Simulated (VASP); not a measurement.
# ScSn7O16 (a cell with a defect) in VASP: a series of runs, part 2 of 2

VASP 6.6.1. The steps go on from the part before.

## (3) Single point, PBE, collinear spin

INCAR

```
SYSTEM = ScSn7O16
PREC = Accurate
ENCUT = 520
EDIFF = 1E-6
ISMEAR = -1
SIGMA = 0.01
LREAL = .FALSE.
LASPH = .TRUE.
NELM = 200
ALGO = Normal
ISIF = 2
LWAVE = .FALSE.
LCHARG = .FALSE.
ISPIN = 2
MAGMOM = 0 0 0 0 0 0 0 0.04 0.1 0.04 0.1 0.06 0.06 0.06 0.06 0.04 0.1 0.04 0.1 0.05 0.09 0.09 0.05 -0.01
LORBIT = 11
NUPDOWN = 1.0
LMAXMIX = 4
GGA = PE
NBANDS = 124
GGA_COMPAT = .FALSE.
```

KPOINTS

```
Automatic mesh
0
G
  1 1 1
  0 0 0
```

POSCAR

```
ScSn7O16
1.0
    4.8274600320      4.8274600320      0.0000000000
   -4.8274600320      4.8274600320      0.0000000000
    0.0000000000      0.0000000000      6.4759066843
Sn O Sc
7 16 1
Direct
    0.0002300759      0.4981546846      0.2518608769
    0.4999344915     -0.0016163472      0.2483611605
    0.0000306695     -0.0015519073     -0.0005463038
    0.5001038480      0.4983734012     -0.0005578299
   -0.0000088668      0.4987909466      0.7470057857
    0.5001599797     -0.0016194014      0.7504984252
    0.0000270785     -0.0014780925      0.4994474795
   -0.0049261400      0.8050628716      0.2497112058
    0.4955298718      0.3023205732      0.2463873363
    0.0054232072      0.1914339094      0.2494841136
    0.5040198518      0.6945680451      0.2456160221
    0.3043467714     -0.0071533546     -0.0006992749
    0.8078025843      0.4935023256     -0.0002981298
    0.1923946461      0.5035841032     -0.0008295975
    0.6957254100      0.0039810890     -0.0004505036
   -0.0052644241      0.8055095059      0.7493854098
    0.4961236500      0.3021840656      0.7532800977
    0.0051065741      0.1918785330      0.7492046179
    0.5045666330      0.6944096748      0.7524643241
    0.3062312454     -0.0059186167      0.4995118579
    0.8066374588      0.4937782664      0.4995915954
    0.1936077306      0.5030614492      0.4992504217
    0.6938441220      0.0026871104      0.4993850296
    0.5001554225      0.4983601932      0.4994467338
```

Potentials or basis: VASP PAW PBE potentials, release 64 (Sn_d, O, Sc_sv).

Command:

```sh
$ cat potpaw_PBE.64/Sn_d/POTCAR potpaw_PBE.64/O/POTCAR potpaw_PBE.64/Sc_sv/POTCAR > POTCAR
$ mpirun -np 1 vasp_gam > vasp.out
```

It took 3.5 min on 1 thread of Intel Xeon 8481C, shared host; peak memory 0.45 GiB.

The run converged. Its results:

| Quantity | Value |
| --- | --- |
| Free energy | -152.0446 eV |
| Pressure | 0.9 GPa |
| Largest force | 0.383 eV/Å |
| Net moment | 1.00 μB per cell |
| Site moments | Sn -0.01, -0.00 (each value once); O +0.03, +0.08, +0.05, +0.04 (each value once); Sc -0.02 μB |
| Valence electrons inside the program's atomic spheres | Sn 12.23, 12.24 (each value once); O 5.05, 5.03, 5.04 (each value once); Sc 9.43 |

Forces in eV/Å, atoms in the order of the input:
```
Sn  -0.019  0.014 -0.084
Sn  -0.008  0.004  0.038
Sn   0.003  0.001 -0.001
Sn  -0.003  0.000  0.000
Sn   0.019 -0.009  0.083
Sn   0.005 -0.010 -0.036
Sn   0.006 -0.001  0.001
O    0.022  0.017  0.052
O   -0.115  0.160 -0.328
O   -0.043 -0.004  0.064
O    0.133 -0.159 -0.279
O   -0.171 -0.122  0.002
O    0.013  0.062 -0.009
O   -0.010 -0.066  0.009
O    0.174  0.124 -0.001
O    0.041  0.003 -0.066
O   -0.133  0.162  0.279
O   -0.025 -0.018 -0.050
O    0.115 -0.156  0.330
O    0.028  0.052  0.001
O    0.150  0.169 -0.016
O   -0.151 -0.171  0.018
O   -0.028 -0.049 -0.003
Sc  -0.003 -0.003 -0.001
```

Stress tensor (GPa, compression positive):
```
 1.34  1.40 -0.01
 1.40  1.19  0.04
-0.01  0.04  0.32
```

Caveat: the k points lie up to 0.97 Å⁻¹ apart, too coarse for converged energies, forces and pressures; spin-orbit coupling is left out, which moves the levels of the heavy elements; the total moment is fixed, so each spin has its own Fermi level and the state may be an excited one.

## (4) Single point, PBE, collinear spin

INCAR

```
PREC = Accurate ; ENCUT = 520
EDIFF = 1E-6 ; ISMEAR = -1
SIGMA = 0.01 ; LREAL = False
LASPH = True ; NELM = 200
ALGO = Normal ; ISIF = 2
LWAVE = False ; LCHARG = True
ISPIN = 2 ; MAGMOM = 0 0 0 0 0 0 0 0.09 0.22 0.11 0.15 0.13 0.09 0.09 0.12 0.1 0.16 0.09 0.22 0.08 0.19 0.2 0.08 -0.02
LORBIT = 11 ; NUPDOWN = 2.0
LMAXMIX = 4 ; GGA = PE
LELF = True ; LVHAR = True
NBANDS = 124 ; NELECT = 204.0
GGA_COMPAT = False
```

KPOINTS

```
regular mesh
0
Gamma
  1 1 1
```

POSCAR

```
ScSn7O16
1.0
    4.8274600320      4.8274600320      0.0000000000
   -4.8274600320      4.8274600320      0.0000000000
    0.0000000000      0.0000000000      6.4759066843
Sn O Sc
7 16 1
Direct
   -0.0008097258      0.5008256090      0.2507284911
    0.4994711935     -0.0014470422      0.2485046417
   -0.0008514892      0.0011706698     -0.0006538348
    0.4991515934      0.5018680103     -0.0004832245
   -0.0005451792      0.5012286281      0.7481069955
    0.4995849004      0.0053868190      0.7502223012
   -0.0007494540      0.0012443991      0.4993416791
   -0.0052346214      0.8074718423      0.2499643151
    0.4938695441      0.3040857449      0.2473198743
    0.0041544753      0.1943840594      0.2494657600
    0.5035536144      0.6960347409      0.2453073420
    0.3043157586     -0.0050067993     -0.0006220591
    0.8060796583      0.4975678433     -0.0000675955
    0.1923806429      0.5050389138     -0.0011541572
    0.6943048738      0.0086047137     -0.0005816927
   -0.0049193657      0.8078896745      0.7491345031
    0.4944627051      0.3079601667      0.7532555883
    0.0046282156      0.1948084460      0.7488063661
    0.5052381520      0.6998419063      0.7518969400
    0.3060926690     -0.0046102694      0.4995925944
    0.8061479310      0.5005745250      0.5003088792
    0.1932060613      0.5023650836      0.4985327516
    0.6926524979      0.0077133937      0.4990882166
    0.4999202478      0.5022720587      0.4993275522
```

Command:

```sh
$ cat potpaw_PBE.64/Sn_d/POTCAR potpaw_PBE.64/O/POTCAR potpaw_PBE.64/Sc_sv/POTCAR > POTCAR
$ mpirun -np 1 vasp_gam > vasp.out
```

It took 4.8 min on 1 thread of Intel Xeon (Emerald Rapids), shared host; peak memory 0.46 GiB.

Results (log left out):

| Item | Value |
| --- | --- |
| Free energy | -156.5990 eV |
| Largest force | 0.425 eV/Å |
| Net moment | 2.00 μB per cell |
| Site moments | Sn -0.01, -0.02 (each value once); O +0.07, +0.19, +0.09, +0.13, +0.11, +0.10, +0.16, +0.17 (each value once); Sc -0.03 μB |
| Valence electrons inside the program's atomic spheres | Sn 12.20, 12.21, 12.22 (each value once); O 5.03, 5.00, 5.02, 5.01 (each value once); Sc 9.41 |

Forces on the atoms (eV/Å):
```
Sn  -0.042  0.070 -0.262
Sn  -0.101  0.043  0.180
Sn   0.030  0.001 -0.002
Sn   0.003  0.006 -0.011
Sn   0.043 -0.021  0.259
Sn   0.060 -0.083 -0.178
Sn   0.033 -0.001  0.002
O    0.028 -0.012  0.025
O   -0.116  0.210 -0.351
O   -0.090  0.073  0.062
O    0.120 -0.164 -0.262
O   -0.157 -0.186 -0.023
O    0.108  0.094 -0.026
O   -0.109 -0.093  0.031
O    0.168  0.200  0.015
O    0.075 -0.079 -0.051
O   -0.101  0.172  0.266
O   -0.047  0.000 -0.031
O    0.111 -0.211  0.344
O   -0.017  0.011 -0.001
O    0.307  0.248 -0.034
O   -0.318 -0.267  0.033
O    0.030  0.002  0.009
Sc  -0.017 -0.013  0.004
```

Caveat: the k points lie up to 0.97 Å⁻¹ apart, too coarse for converged energies, forces and pressures; the cell carries a net charge on a neutralising background, which shifts energy and pressure; the cell is charged against a uniform background, so pressure and absolute levels hang on convention; spin-orbit coupling is left out, which moves the levels of the heavy elements; the total moment is fixed, so each spin has its own Fermi level and the state may be an excited one.

## (5) Single point, PBE

INCAR

```
SYSTEM = ScSn7O16
ALGO = Normal
EDIFF = 1E-6
ENCUT = 520
GGA = PE
GGA_COMPAT = .False.
ISIF = 2
ISMEAR = 0
LASPH = .True.
LCHARG = .False.
LREAL = .False.
LWAVE = .False.
NBANDS = 120
NELECT = 206.0
NELM = 120
PREC = Accurate
SIGMA = 0.01
```

KPOINTS

```
Automatic mesh
0
Gamma
  1 1 1
  0.25 0.25 0.25
```

POSCAR

```
ScSn7O16
1.0
    4.8274600320      4.8274600320      0.0000000000
   -4.8274600320      4.8274600320      0.0000000000
    0.0000000000      0.0000000000      6.4759066843
Sn O Sc
7 16 1
Direct
   -0.0004240107      0.5009461762      0.2538453585
    0.4993080747      0.0013779904      0.2489626844
   -0.0004956615      0.0010089458      0.0004130121
    0.4994207209      0.5011322554      0.0004051754
   -0.0007204854      0.5010941136      0.7469706127
    0.4997013417      0.0008833027      0.7519389096
   -0.0004973201      0.0010509366      0.5004114227
    0.0030955223      0.8084141756      0.2506650885
    0.5030317645      0.3050344333      0.2475760425
   -0.0034401662      0.1934907095      0.2503235975
    0.4954317251      0.6977327881      0.2462816210
    0.3030342425      0.0047034262      0.0002310160
    0.8084178421      0.5046382447      0.0007223463
    0.1904587984      0.4975865393      0.0000682464
    0.6959701695     -0.0025599972      0.0006469098
    0.0024208772      0.8085636391      0.7504710068
    0.5034707392      0.3045208789      0.7545676393
   -0.0041398626      0.1936299716      0.7502144692
    0.4958553919      0.6972414204      0.7532744381
    0.3051586098      0.0048654766      0.5005772087
    0.8067487023      0.5044987606      0.5006007611
    0.1920794355      0.4973942567      0.5002273725
    0.6938273166     -0.0026001544      0.5002696920
    0.4994435100      0.5010736113      0.5004052864
```

Command:

```sh
$ cat potpaw_PBE.64/Sn_d/POTCAR potpaw_PBE.64/O/POTCAR potpaw_PBE.64/Sc_sv/POTCAR > POTCAR
$ mpirun -np 1 vasp_std > vasp.out
```

It took 4.7 min on 1 thread of Intel Xeon (Emerald Rapids), shared host; peak memory 0.4 GiB.

Results (log left out):

```yaml
Free_energy: -149.6223 eV
Largest_force: 0.063 eV/Å
```

Forces on the atoms (eV/Å):
```
Sn  -0.009  0.000 -0.004
Sn   0.007 -0.008  0.001
Sn   0.001  0.000  0.001
Sn   0.000  0.002  0.002
Sn   0.010  0.001  0.004
Sn  -0.007  0.004 -0.005
Sn   0.000  0.000  0.001
O   -0.001 -0.023 -0.011
O    0.008 -0.041 -0.048
O   -0.017  0.024  0.009
O    0.021  0.020  0.038
O   -0.004 -0.021  0.004
O    0.000 -0.025 -0.011
O    0.002  0.022  0.014
O    0.002  0.022 -0.004
O    0.016 -0.024 -0.011
O   -0.018 -0.023 -0.036
O    0.000  0.023  0.011
O   -0.004  0.039  0.042
O    0.010 -0.026  0.001
O    0.001 -0.020 -0.025
O   -0.002  0.027  0.024
O   -0.009  0.026  0.002
Sc  -0.004  0.001  0.001
```

Levels at points of the mesh, in eV from the Fermi level:
```tsv
k point	band 101	band 102	band 103	band 104	band 105	band 106
(0.25, 0.25, 0.25)	-0.46	-0.42	-0.09	2.92	4.26	4.46
```

Caveat: the cell carries a net charge on a neutralising background, which shifts energy and pressure; the cell is charged against a uniform background, so pressure and absolute levels hang on convention; spin-orbit coupling is left out, which moves the levels of the heavy elements.
